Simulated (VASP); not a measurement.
# NiPdO4 (P1) in VASP: single point with PBE+U

Aim: the single point of NiPdO4 with PBE+U.

Program: VASP 6.6.1. These are calculated values, not measurements. Logs are shortened: lines on timing, memory, paths and dates and some standing lists are left out, and cuts for length are marked.

## Step 1: The cell of the first run

The typed cell holds 6 atoms: a = 3.699 Å, b = 3.673 Å, c = 5.221 Å, α = 89.83°, β = 89.84°, γ = 89.59°.

## Step 2: Single point, PBE+U, collinear spin

INCAR reads:

```
  PREC = Accurate
  ENCUT = 520
  EDIFF = 1E-6
  ISMEAR = -5
  SIGMA = 0.1
  LREAL = F
  LASPH = T
  NELM = 200
  ALGO = Normal
  ISIF = 2
  LWAVE = F
  LCHARG = F
  ISPIN = 2
  MAGMOM = -0.06 1.68 0.23 0.24 0.26 0.24
  LORBIT = 11
  LMAXMIX = 4
  LDAU = T
  LDAUTYPE = 1
  LDAUL = -1 2 -1
  LDAUU = 0 2.7 0
  LDAUJ = 0 0.5 0
  LDAUPRINT = 1
  GGA = PE
  NELECT = 46.0
  NBANDS = 35
  GGA_COMPAT = F
```

KPOINTS reads:

```
regular mesh
0
Gamma
  5 5 4
```

POSCAR reads:

```
NiPdO4
1.0
   -2.6063600000      0.0052860000      2.6249360000
    2.5880520000      0.0055570000      2.6066270000
    0.0002710000      5.2209520000      0.0108440000
Pd Ni O
1 1 4
Direct
    0.0045400000      0.9785920000      0.0038130000
    0.5083410000      0.5003710000      0.5012060000
    0.9900690000      0.4821580000      0.2477410000
    0.4887270000      0.9768070000      0.7422050000
    0.0064210000      0.5048750000      0.7401140000
    0.5173120000      0.0012260000      0.2676060000
```

Potentials or basis: VASP PAW PBE potentials, release 64 (Pd, Ni, O).

Run with:

```console
$ cat potpaw_PBE.64/Pd/POTCAR potpaw_PBE.64/Ni/POTCAR potpaw_PBE.64/O/POTCAR > POTCAR
$ mpirun -np 1 vasp_std > vasp.out
```

OUTCAR:

```text
PREC = Accurate
   ENCUT = 520
   EDIFF = 1E-6
   ISMEAR = -5
   LREAL = F
   LASPH = T
   NELM = 200
   ISIF = 2
   ISPIN = 2
   LORBIT = 11
   GGA = PE
   NELECT = 46.0

 ion  position               nearest neighbor table
   1  0.005  0.979  0.004-   3 2.22   5 2.22   3 2.25   4 2.25   6 2.27   6 2.35   4 2.35   5 2.37

   2  0.508  0.500  0.501-   4 2.16   6 2.20   6 2.21   3 2.22   5 2.23   5 2.23   4 2.30   3 2.33

   3  0.990  0.482  0.248-   2 2.22   1 2.22   1 2.25   2 2.33
   4  0.489  0.977  0.742-   2 2.16   1 2.25   2 2.30   1 2.35
   5  0.006  0.505  0.740-   1 2.22   2 2.23   2 2.23   1 2.37
   6  0.517  0.001  0.268-   2 2.20   2 2.21   1 2.27   1 2.35

  LATTYP: Found a triclinic cell.
 ALAT       =     3.6732204334
 B/A-ratio  =     1.4141390011
 C/A-ratio  =     1.4213585499
 COS(alpha) =     0.0000967559
 COS(beta)  =     0.0030233191
 COS(gamma) =     0.7020674656

  Lattice vectors:

 A1 = (   2.5880520000,   0.0055570000,   2.6066270000)
 A2 = (   5.1944120000,   0.0002710000,  -0.0183090000)
 A3 = (   0.0002710000,   5.2209520000,   0.0108440000)

Analysis of symmetry for initial positions (statically):
=====================================================================
 Subroutine PRICEL returns:
 Original cell was already a primitive cell.

 Routine SETGRP: Setting up the symmetry group for a
 triclinic supercell.

 Subroutine GETGRP returns: Found  1 space group operations
 (whereof  1 operations were pure point group operations)
 out of a pool of  2 trial point group operations.

The static configuration has the point symmetry C_1 .

Analysis of symmetry for dynamics (positions and initial velocities):
=====================================================================
 Subroutine PRICEL returns:
 Original cell was already a primitive cell.

 Routine SETGRP: Setting up the symmetry group for a
 triclinic supercell.

 Subroutine GETGRP returns: Found  1 space group operations
 (whereof  1 operations were pure point group operations)
 out of a pool of  2 trial point group operations.

The dynamic configuration has the point symmetry C_1 .

Analysis of structural, dynamic, and magnetic symmetry:
=====================================================================
 Subroutine PRICEL returns:
 Original cell was already a primitive cell.

 Routine SETGRP: Setting up the symmetry group for a
 triclinic supercell.

 Subroutine GETGRP returns: Found  1 space group operations
 (whereof  1 operations were pure point group operations)
 out of a pool of  2 trial point group operations.

The overall configuration has the point symmetry C_1 .

 Subroutine INISYM returns: Found  1 space group operations
 (whereof  1 operations are pure point group operations),
 and found     1 'primitive' translations

----------------------------------------------------------------------------------------

                                     Primitive cell

  volume of cell :      70.9382

  direct lattice vectors                    reciprocal lattice vectors
    -2.606360000  0.005286000  2.624936000    -0.191843168 -0.000385666  0.190476903
     2.588052000  0.005557000  2.606627000     0.193190726 -0.000408450  0.191824387
     0.000271000  5.220952000  0.010844000    -0.000011392  0.191536775 -0.000397021

  length of vectors
     3.699111974  3.673220433  5.220963269     0.270343116  0.272248818  0.191537187

  position of ions in fractional coordinates (direct lattice)
     0.004540000  0.978592000  0.003813000
     0.508341000  0.500371000  0.501206000
     0.990069000  0.482158000  0.247741000
     0.488727000  0.976807000  0.742205000
[... 93 lines left out ...]
   POTIM  = 0.5000    time-step for ionic-motion
   TEBEG  =    0.0;   TEEND  =   0.0 temperature during run
   PSTRESS=    0.0 pullay stress
   NELECT =      46.0000    total number of electrons
   NUPDOWN=      -1.0000    fix difference up-down
   EMIN   =  10.00;   EMAX   =-10.00  energy-range for DOS
   EFERMI =   0.00;   METHOD = LEGACY
   ISMEAR =    -5;   SIGMA  =   0.10  broadening in eV -4-tet -1-fermi 0-gaus
   EFERMI_NEDOS =   21; number of points for ismear=-14 and -15
   IALGO  =     38    algorithm
   IMIX   =      4    mixing-type and parameters
     AMIX     =   0.40;   BMIX     =  1.00
     AMIX_MAG =   1.60;   BMIX_MAG =  1.00
  volume/ion in A,a.u.               =      11.82        79.79
  Fermi-wavevector in a.u.,A,eV,Ry     =   1.416992  2.677726 27.318672  2.007866
  Thomas-Fermi vector in A             =   2.538269
   LORBIT       =     11    0 simple, 1 ext, 2 COOP (PROOUT), +10 PAW based schemes
 LDA+U is selected, type is set to LDAUTYPE =  1
   angular momentum for each species LDAUL =    -1    2   -1
   U (eV)           for each species LDAUU =   0.0  2.7  0.0
   J (eV)           for each species LDAUJ =   0.0  0.5  0.0
   GGA     = PE    functional components
   LHFCALC =     F    Hartree Fock is set to
   AEXX    =    0.0000 exact exchange contribution
   IVDW    =     0    specifies the selected vdW correction
   LEPSILON=     F    determine dielectric tensor
   LRPA    =     F    only Hartree local field effects (RPA)
 spin polarized calculation
 Fermi weights with tetrahedron method with Bloechl corrections
  energy-cutoff  :      520.00
  volume of cell :       70.94
 maximum number of plane-waves:      1926
   NGX = 13   NGY = 13   NGZ = 19

atom =   2  type =  2  l = 2

 onsite density matrix

spin component  1

  0.9921  0.0022 -0.0018  0.0012  0.0008
  0.0022  0.9902 -0.0007 -0.0031 -0.0003
 -0.0018 -0.0007  0.9630  0.0002  0.0020
  0.0012 -0.0031  0.0002  0.9933  0.0004
  0.0008 -0.0003  0.0020  0.0004  0.9656

spin component  2

  0.4995 -0.0235  0.0373 -0.0241 -0.0103
 -0.0235  0.4958  0.0111  0.0544 -0.0063
  0.0373  0.0111  0.9538  0.0023  0.0018
 -0.0241  0.0544  0.0023  0.4572  0.0029
 -0.0103 -0.0063  0.0018  0.0029  0.9574

 occupancies and eigenvectors

  o =  0.4182  v =  0.0000  0.0000  0.0000  0.0000  0.0000 -0.0827  0.5560 -0.0022 -0.8270  0.0094      0.0000  0.0000  0.0000  0.0000  0.0000  0.0000  0.0000  0.0000  0.0000  0.0000
  o =  0.4767  v =  0.0000  0.0000  0.0000  0.0000  0.0000  0.8541  0.4615 -0.0787  0.2254  0.0233      0.0000  0.0000  0.0000  0.0000  0.0000  0.0000  0.0000  0.0000  0.0000  0.0000
  o =  0.5540  v =  0.0000  0.0000  0.0000  0.0000  0.0000  0.5067 -0.6909 -0.0252 -0.5150  0.0059      0.0000  0.0000  0.0000  0.0000  0.0000  0.0000  0.0000  0.0000  0.0000  0.0000
  o =  0.9564  v =  0.0000  0.0000  0.0000  0.0000  0.0000 -0.0788 -0.0234 -0.8254  0.0007  0.5585      0.0000  0.0000  0.0000  0.0000  0.0000  0.0000  0.0000  0.0000  0.0000  0.0000
  o =  0.9584  v =  0.0000  0.0000  0.0000  0.0000  0.0000  0.0264  0.0014  0.5584  0.0063  0.8291      0.0000  0.0000  0.0000  0.0000  0.0000  0.0000  0.0000  0.0000  0.0000  0.0000
  o =  0.9618  v = -0.0630 -0.0120 -0.8813 -0.0007  0.4682  0.0000  0.0000  0.0000  0.0000  0.0000      0.0000  0.0000  0.0000  0.0000  0.0000  0.0000  0.0000  0.0000  0.0000  0.0000
  o =  0.9667  v =  0.0026  0.0230  0.4687 -0.0147  0.8830  0.0000  0.0000  0.0000  0.0000  0.0000      0.0000  0.0000  0.0000  0.0000  0.0000  0.0000  0.0000  0.0000  0.0000  0.0000
  o =  0.9871  v =  0.4325 -0.7712 -0.0111 -0.4666  0.0169  0.0000  0.0000  0.0000  0.0000  0.0000      0.0000  0.0000  0.0000  0.0000  0.0000  0.0000  0.0000  0.0000  0.0000  0.0000
  o =  0.9934  v =  0.8968  0.3290 -0.0563  0.2896  0.0235  0.0000  0.0000  0.0000  0.0000  0.0000      0.0000  0.0000  0.0000  0.0000  0.0000  0.0000  0.0000  0.0000  0.0000  0.0000
  o =  0.9953  v =  0.0693  0.5443 -0.0208 -0.8356 -0.0172  0.0000  0.0000  0.0000  0.0000  0.0000      0.0000  0.0000  0.0000  0.0000  0.0000  0.0000  0.0000  0.0000  0.0000  0.0000

 number of electron      46.0000005 magnetization       2.4054846

 Free energy of the ion-electron system (eV)
  ---------------------------------------------------
  ext. energy  EPLUGINS =         0.00000000
  ---------------------------------------------------
  free energy    TOTEN  =       -21.38647432 eV

  energy without entropy =      -21.38647432  energy(sigma->0) =      -21.38647432

 E-fermi :   4.4261     XC(G=0): -11.3146

 val. band max:        4.5470611261   @ k =   0.0000   0.4000   0.0000
 cond. band min:       4.4125868331   @ k =  -0.2000   0.4000   0.5000
 fundamental gap:     -0.1344742930
 Fermi energy:         4.4261194923

 spin component 1

 k-point     1 :       0.0000    0.0000    0.0000
  band No.  band energies     occupation
      1     -14.8115      1.00000
      2     -13.6844      1.00000
      3     -13.0649      1.00000
      4     -12.1753      1.00000
      5      -2.5060      1.00000
      6      -1.9213      1.00000
[... 1817 lines left out ...]
     34      18.3601      0.00000
     35      18.5556      0.00000

 [... further k-points ...]
[... 5 lines left out ...]
  --------------------------------------------------------------------------------------
  -------------------------------------------------------------------------------------
  Total       14.0765198     13.0366294     14.0263723     -1.4273422      0.2790328     -0.4338337
  in kB      317.9256350    294.4391618    316.7930290    -32.2372783      6.3021024     -9.7983639
  external PRESSURE =     309.7192753 kB  Pullay stress =       0.0000000 kB

 VOLUME and BASIS-vectors are now :
 -----------------------------------------------------------------------------
  energy-cutoff  :      520.00
  volume of cell :       70.94
      direct lattice vectors                 reciprocal lattice vectors
    -2.606360000  0.005286000  2.624936000    -0.191843168 -0.000385666  0.190476903
     2.588052000  0.005557000  2.606627000     0.193190726 -0.000408450  0.191824387
     0.000271000  5.220952000  0.010844000    -0.000011392  0.191536775 -0.000397021

 POSITION                                       TOTAL-FORCE (eV/Angst)
 -----------------------------------------------------------------------------------
      2.52082      0.02537      2.56278         0.345469     -0.233928      0.198583
     -0.02980      2.62224      2.64408        -0.032175      0.049956      0.027114
     -1.33256      1.30136      3.85836        -0.324334     -0.010709      0.255124
      1.25443      3.88303      3.83710         0.340204      0.348033      0.083404
      1.29011      3.86694      1.34090         0.026734      0.015174     -0.397913
     -1.34506      1.39990      1.36401        -0.355899     -0.168526     -0.166312
 -----------------------------------------------------------------------------------
    total drift:                               -0.000263     -0.000417      0.000388

  FREE ENERGIE OF THE ION-ELECTRON SYSTEM (eV)
  ---------------------------------------------------
  free  energy   TOTEN  =       -21.3864743224 eV

  energy  without entropy=      -21.3864743224  energy(sigma->0) =      -21.38647432

 total charge

# of ion       s       p       d       tot
------------------------------------------
    1        0.374   0.486   8.377   9.236
    2        0.319   0.359   8.246   8.925
    3        1.601   3.327   0.000   4.928
    4        1.601   3.325   0.000   4.926
    5        1.600   3.326   0.000   4.926
    6        1.600   3.328   0.000   4.928
--------------------------------------------------
tot          7.095  14.152  16.623  37.870

 magnetization (x)

# of ion       s       p       d       tot
------------------------------------------
    1       -0.006  -0.004  -0.051  -0.062
    2       -0.005  -0.005   1.541   1.531
    3        0.003   0.196   0.000   0.199
    4        0.003   0.203   0.000   0.207
    5        0.003   0.216   0.000   0.219
    6        0.003   0.208   0.000   0.212
--------------------------------------------------
tot          0.001   0.814   1.490   2.305
```

It took 9.9 min on 1 thread of Oxide Virtual Turin-like, shared host; peak memory 0.3 GiB.

Results:

```
Free energy                                           : -21.3865 eV
Largest force                                         : 0.494 eV/Å
Net moment                                            : 2.41 μB per cell
Site moments                                          : Pd -0.06; Ni +1.53; O +0.20, +0.21, +0.22 (each value once) μB
Valence electrons inside the program's atomic spheres : Pd 9.24; Ni 8.93; O 4.93
```

Forces on the atoms (eV/Å):
```
Pd   0.345 -0.234  0.199
Ni  -0.032  0.050  0.027
O   -0.324 -0.011  0.255
O    0.340  0.348  0.083
O    0.027  0.015 -0.398
O   -0.356 -0.169 -0.166
```

Eigenvalues of the final occupation matrices:
```tsv
site	spin	trace	eigenvalues
site 2 d	1	4.90	0.96 0.97 0.99 0.99 1.00
site 2 d	2	3.36	0.42 0.48 0.55 0.96 0.96
```

Caveat: the cell carries a net charge on a neutralising background, which shifts energy and pressure; the cell is charged against a uniform background, so pressure and absolute levels hang on convention; a cell with one magnetic atom can't hold antiferromagnetic order, which such compounds often take; tetrahedron occupations give inexact forces and stress in metals.
